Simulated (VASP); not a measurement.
# AlCrO3 (R32) in VASP: single point with PBE

Aim: the single point of AlCrO3 with PBE.

Program: VASP 6.6.1. These are calculated values, not measurements. Logs are shortened: lines on timing, memory, paths and dates and some standing lists are left out, and cuts for length are marked.

## 1. The cell of the first run

Symmetry: R32, No. 155, trigonal system. The conventional cell has a = 4.914 Å, b = 4.914 Å, c = 13.405 Å, α = 90.00°, β = 90.00°, γ = 120.00°. Within 2.5 Å of Al (site symmetry 3) lie 6 O at 1.89 to 1.99 Å. Within 2.7 Å of Cr (site symmetry 3) lie 6 O at 1.95 to 2.06 Å and 1 Cr at 2.69 Å. Within 2.5 Å of O (site symmetry 2) lie 2 Al at 1.89 Å and 2 Cr at 2.06 Å. Within 3.1 Å of O (site symmetry 2) lie 2 Cr at 1.95 Å and 2 Al at 1.99 Å and 12 O at 2.51 to 3.01 Å.

## 2. Single point, PBE, collinear spin, ferromagnetic start

Contents of INCAR:

```
SYSTEM = AlCrO3
PREC = Accurate
ENCUT = 600
EDIFF = 1E-6
ISMEAR = 0
SIGMA = 0.02
LREAL = .FALSE.
LASPH = .TRUE.
NELM = 200
ALGO = Normal
ISIF = 2
LWAVE = .FALSE.
LCHARG = .FALSE.
ISPIN = 2
MAGMOM = 0 0 2.62 2.62 0 0 0 0 0 0
LORBIT = 11
LMAXMIX = 4
GGA = PE
NBANDS = 48
GGA_COMPAT = .FALSE.
```

Contents of KPOINTS:

```
Automatic mesh
0
G
  6 6 6
  0 0 0
```

Contents of POSCAR:

```
AlCrO3
1.0
    2.4567927475      1.4184299541      4.4681969100
   -2.4567927475      1.4184299541      4.4681969100
    0.0000000000     -2.8368599082      4.4681969100
Al Cr O
2 2 6
Direct
    0.3987563416      0.3987563416      0.3987563416
    0.6012436584      0.6012436584      0.6012436584
    0.1002082296      0.1002082296      0.1002082296
    0.8997917704      0.8997917704      0.8997917704
    0.3171250951      0.0000000000      0.6828749049
    0.0000000000      0.6828749049      0.3171250951
    0.6828749049      0.3171250951      0.0000000000
    0.2051583653      0.5000000000      0.7948416347
    0.7948416347      0.2051583653      0.5000000000
    0.5000000000      0.7948416347      0.2051583653
```

Potentials or basis: VASP PAW PBE potentials, release 64 (Al, Cr_pv, O).

Launch:

```console
$ cat potpaw_PBE.64/Al/POTCAR potpaw_PBE.64/Cr_pv/POTCAR potpaw_PBE.64/O/POTCAR > POTCAR
$ mpirun -np 1 vasp_std > vasp.out
```

OUTCAR:

```text
SYSTEM = AlCrO3
   PREC = Accurate
   ENCUT = 600
   EDIFF = 1E-6
   ISMEAR = 0
   LREAL = .FALSE.
   LASPH = .TRUE.
   NELM = 200
   ISIF = 2
   ISPIN = 2
   LORBIT = 11
   GGA = PE

 ion  position               nearest neighbor table
   1  0.399  0.399  0.399-   5 1.89   7 1.89   6 1.89   8 1.99  10 1.99   9 1.99   2 2.71   3 2.87
                             3 2.87   3 2.87   2 3.34   2 3.34   2 3.34
   2  0.601  0.601  0.601-   6 1.89   7 1.89   5 1.89   8 1.99  10 1.99   9 1.99   1 2.71   4 2.87
                             4 2.87   4 2.87   1 3.34   1 3.34   1 3.34
   3  0.100  0.100  0.100-   8 1.95   9 1.95  10 1.95   6 2.06   5 2.06   7 2.06   4 2.69   1 2.87
                             1 2.87   1 2.87
   4  0.900  0.900  0.900-  10 1.95   9 1.95   8 1.95   5 2.06   6 2.06   7 2.06   3 2.69   2 2.87
                             2 2.87   2 2.87
   5  0.317  0.000  0.683-   1 1.89   2 1.89   4 2.06   3 2.06
   6  0.000  0.683  0.317-   2 1.89   1 1.89   3 2.06   4 2.06
   7  0.683  0.317  0.000-   1 1.89   2 1.89   3 2.06   4 2.06
   8  0.205  0.500  0.795-   3 1.95   4 1.95   1 1.99   2 1.99
   9  0.795  0.205  0.500-   3 1.95   4 1.95   1 1.99   2 1.99
  10  0.500  0.795  0.205-   4 1.95   3 1.95   1 1.99   2 1.99

  LATTYP: Found a trigonal (rhomboedric) cell.
 ALAT       =     5.2926890864
 COS(alpha) =     0.5690625144

  Lattice vectors:

 A1 = (   2.4567927475,   1.4184299541,   4.4681969100)
 A2 = (  -2.4567927475,   1.4184299541,   4.4681969100)
 A3 = (   0.0000000000,  -2.8368599082,   4.4681969100)

Analysis of symmetry for initial positions (statically):
=====================================================================
 Subroutine PRICEL returns:
 Original cell was already a primitive cell.

 Routine SETGRP: Setting up the symmetry group for a
 trigonal (rhombohedral) supercell.

 Subroutine GETGRP returns: Found  6 space group operations
 (whereof  6 operations were pure point group operations)
 out of a pool of 12 trial point group operations.

The static configuration has the point symmetry D_3 .

Analysis of symmetry for dynamics (positions and initial velocities):
=====================================================================
 Subroutine PRICEL returns:
 Original cell was already a primitive cell.

 Routine SETGRP: Setting up the symmetry group for a
 trigonal (rhombohedral) supercell.

 Subroutine GETGRP returns: Found  6 space group operations
 (whereof  6 operations were pure point group operations)
 out of a pool of 12 trial point group operations.

The dynamic configuration has the point symmetry D_3 .

Analysis of structural, dynamic, and magnetic symmetry:
=====================================================================
 Subroutine PRICEL returns:
 Original cell was already a primitive cell.

 Routine SETGRP: Setting up the symmetry group for a
 trigonal (rhombohedral) supercell.

 Subroutine GETGRP returns: Found  6 space group operations
 (whereof  6 operations were pure point group operations)
 out of a pool of 12 trial point group operations.

The overall configuration has the point symmetry D_3 .

 Subroutine INISYM returns: Found  6 space group operations
 (whereof  6 operations are pure point group operations),
 and found     1 'primitive' translations

----------------------------------------------------------------------------------------

                                     Primitive cell

  volume of cell :      93.4243

  direct lattice vectors                    reciprocal lattice vectors
     2.456792748  1.418429954  4.468196910     0.203517371  0.117500809  0.074601308
    -2.456792748  1.418429954  4.468196910    -0.203517371  0.117500809  0.074601308
     0.000000000 -2.836859908  4.468196910     0.000000000 -0.235001617  0.074601308

  length of vectors
     5.292689086  5.292689086  5.292689086     0.246558543  0.246558543  0.246558543

  position of ions in fractional coordinates (direct lattice)
     0.398756342  0.398756342  0.398756342
     0.601243658  0.601243658  0.601243658
     0.100208230  0.100208230  0.100208230
     0.899791770  0.899791770  0.899791770
     0.317125095  0.000000000  0.682874905
     0.000000000  0.682874905  0.317125095
     0.682874905  0.317125095  0.000000000
     0.205158365  0.500000000  0.794841635
     0.794841635  0.205158365  0.500000000
     0.500000000  0.794841635  0.205158365

  ion indices of the primitive-cell ions
   primitive index   ion index
[... 78 lines left out ...]
   LSORBIT =      F    spin-orbit coupling
   LASPH  =      T    aspherical Exc in radial PAW
   ENCUT  =  600.0 eV  44.10 Ry    6.64 a.u.  10.57 10.57 10.57*2*pi/ulx,y,z
   NELM   =    200;   NELMIN=  2; NELMDL= -5     # of ELM steps
   EDIFF  = 0.1E-05   stopping-criterion for ELM
   LREAL  =      F    real-space projection
   EDIFFG = 0.1E-04   stopping-criterion for IOM
   NSW    =      0    number of steps for IOM
   IBRION =     -1    ionic relax: 0-MD 1-quasi-New 2-CG
   NFREE  =      0    steps in history (QN), initial steepest desc. (CG)
   ISIF   =      2    stress and relaxation
   ISYM   =      2    0-nonsym 1-usesym 2-fastsym
   POTIM  = 0.5000    time-step for ionic-motion
   TEBEG  =    0.0;   TEEND  =   0.0 temperature during run
   PSTRESS=    0.0 pullay stress
   NELECT =      66.0000    total number of electrons
   NUPDOWN=      -1.0000    fix difference up-down
   EMIN   =  10.00;   EMAX   =-10.00  energy-range for DOS
   EFERMI =   0.00;   METHOD = LEGACY
   ISMEAR =     0;   SIGMA  =   0.02  broadening in eV -4-tet -1-fermi 0-gaus
   EFERMI_NEDOS =   21; number of points for ismear=-14 and -15
   IALGO  =     38    algorithm
   IMIX   =      4    mixing-type and parameters
     AMIX     =   0.40;   BMIX     =  1.00
     AMIX_MAG =   1.60;   BMIX_MAG =  1.00
  volume/ion in A,a.u.               =       9.34        63.05
  Fermi-wavevector in a.u.,A,eV,Ry     =   1.458040  2.755296 28.924368  2.125881
  Thomas-Fermi vector in A             =   2.574771
   LORBIT       =     11    0 simple, 1 ext, 2 COOP (PROOUT), +10 PAW based schemes
   GGA     = PE    functional components
   LHFCALC =     F    Hartree Fock is set to
   AEXX    =    0.0000 exact exchange contribution
   IVDW    =     0    specifies the selected vdW correction
   LEPSILON=     F    determine dielectric tensor
   LRPA    =     F    only Hartree local field effects (RPA)
 spin polarized calculation
 Gauss-broadening in eV      SIGMA  =   0.02
  energy-cutoff  :      600.00
  volume of cell :       93.42
 maximum number of plane-waves:      3161
   NGX = 21   NGY = 21   NGZ = 21

 number of electron      66.0000005 magnetization       5.9999962

 Free energy of the ion-electron system (eV)
  ---------------------------------------------------
  ext. energy  EPLUGINS =         0.00000000
  ---------------------------------------------------
  free energy    TOTEN  =       -80.87191813 eV

  energy without entropy =      -80.87191813  energy(sigma->0) =      -80.87191813

 E-fermi :   7.5698     XC(G=0): -11.7557

 val. band max:        7.3896013515   @ k =  -0.1667   0.1667   0.0000
 cond. band min:       8.9600539931   @ k =   0.5000   0.5000   0.0000
 fundamental gap:      1.5704526416
 Fermi energy:         7.5697776346

 spin component 1

 k-point     1 :       0.0000    0.0000    0.0000
  band No.  band energies     occupation
      1     -37.0865      1.00000
      2     -37.0520      1.00000
      3     -37.0520      1.00000
      4     -37.0435      1.00000
      5     -37.0435      1.00000
      6     -36.9195      1.00000
[... 1141 lines left out ...]
     44      15.0908      0.00000
     45      15.5235      0.00000

 [... further k-points ...]

 spin component 2

 k-point     1 :       0.0000    0.0000    0.0000
  band No.  band energies     occupation
      1     -34.1542      1.00000
      2     -34.1542      1.00000
      3     -34.1422      1.00000
      4     -34.1422      1.00000
      5     -34.1384      1.00000
      6     -33.9515      1.00000
[... 1141 lines left out ...]
     44      16.1188      0.00000
     45      16.8050      0.00000

 [... further k-points ...]

 [bands above 45 left out]

------------------------ aborting loop because EDIFF is reached ----------------------------------------

  FORCE on cell =-STRESS in cart. coord.  units (eV):
  Direction    XX          YY          ZZ          XY          YZ          ZX
  --------------------------------------------------------------------------------------
  -------------------------------------------------------------------------------------
  Total       -0.0207449     -0.0207449     -0.0569923      0.0000000      0.0000000      0.0000000
  in kB       -0.3557639     -0.3557639     -0.9773867      0.0000000      0.0000000      0.0000000
  external PRESSURE =      -0.5629715 kB  Pullay stress =       0.0000000 kB

 VOLUME and BASIS-vectors are now :
 -----------------------------------------------------------------------------
  energy-cutoff  :      600.00
  volume of cell :       93.42
      direct lattice vectors                 reciprocal lattice vectors
     2.456792748  1.418429954  4.468196910     0.203517371  0.117500809  0.074601308
    -2.456792748  1.418429954  4.468196910    -0.203517371  0.117500809  0.074601308
     0.000000000 -2.836859908  4.468196910     0.000000000 -0.235001617  0.074601308

 POSITION                                       TOTAL-FORCE (eV/Angst)
 -----------------------------------------------------------------------------------
      0.00000      0.00000      5.34517        -0.000000      0.000000     -0.009400
      0.00000      0.00000      8.05943        -0.000000      0.000000      0.009400
      0.00000      0.00000      1.34325        -0.000000      0.000000     -0.012445
      0.00000      0.00000     12.06134        -0.000000     -0.000000      0.012445
      0.77911     -1.48740      4.46820         0.018598      0.032212      0.000000
     -1.67768      0.06897      4.46820         0.018598     -0.032212      0.000000
      0.89857      1.41843      4.46820        -0.037195     -0.000000      0.000000
     -0.72436     -1.25464      6.70230         0.022402      0.038801      0.000000
      1.44873      0.00000      6.70230        -0.044804      0.000000      0.000000
     -0.72436      1.25464      6.70230         0.022402     -0.038801      0.000000
 -----------------------------------------------------------------------------------
    total drift:                               -0.000000     -0.000000      0.000000

  FREE ENERGIE OF THE ION-ELECTRON SYSTEM (eV)
  ---------------------------------------------------
  free  energy   TOTEN  =       -80.8719181340 eV

  energy  without entropy=      -80.8719181340  energy(sigma->0) =      -80.87191813

 total charge

# of ion       s       p       d       tot
------------------------------------------
    1        0.305   0.373   0.000   0.678
    2        0.305   0.373   0.000   0.678
    3        0.293   6.342   4.072  10.707
    4        0.293   6.342   4.072  10.707
    5        1.545   3.561   0.000   5.106
    6        1.545   3.561   0.000   5.106
    7        1.545   3.561   0.000   5.106
    8        1.551   3.550   0.000   5.101
    9        1.551   3.550   0.000   5.101
   10        1.551   3.550   0.000   5.101
--------------------------------------------------
tot         10.483  34.764   8.145  53.392

 magnetization (x)

# of ion       s       p       d       tot
------------------------------------------
    1        0.008   0.005   0.000   0.013
    2        0.008   0.005   0.000   0.013
    3        0.022   0.029   2.782   2.833
    4        0.022   0.029   2.782   2.833
    5        0.000  -0.004   0.000  -0.004
    6        0.000  -0.004   0.000  -0.004
    7        0.000  -0.004   0.000  -0.004
    8       -0.002   0.005   0.000   0.003
    9       -0.002   0.005   0.000   0.003
   10       -0.002   0.005   0.000   0.003
--------------------------------------------------
tot          0.056   0.070   5.564   5.690
```

It took 15 min on 1 thread of Intel Xeon 8259CL, shared host; peak memory 0.48 GiB.

Results:

- Free energy: -80.8719 eV
- Pressure: -0.1 GPa
- Largest force: 0.045 eV/Å
- Band gap on the k mesh: 1.57 eV (least direct gap 1.65 eV)
- Net moment: 6.00 μB per cell
- Site moments: Al +0.01; Cr +2.83; O -0.00, +0.00 (each value once) μB
- Valence electrons inside the program's atomic spheres: Al 0.68; Cr 10.71; O 5.11, 5.10 (each value once)

Forces on the atoms (eV/Å):
```
Al   0.000  0.000 -0.009
Al   0.000  0.000  0.009
Cr   0.000  0.000 -0.012
Cr   0.000  0.000  0.012
O    0.019  0.032  0.000
O    0.019 -0.032  0.000
O   -0.037  0.000  0.000
O    0.022  0.039  0.000
O   -0.045  0.000  0.000
O    0.022 -0.039  0.000
```

Caveat: the run started ferromagnetic, and an antiferromagnetic order may lie lower in energy. A k mesh can miss the band edges.
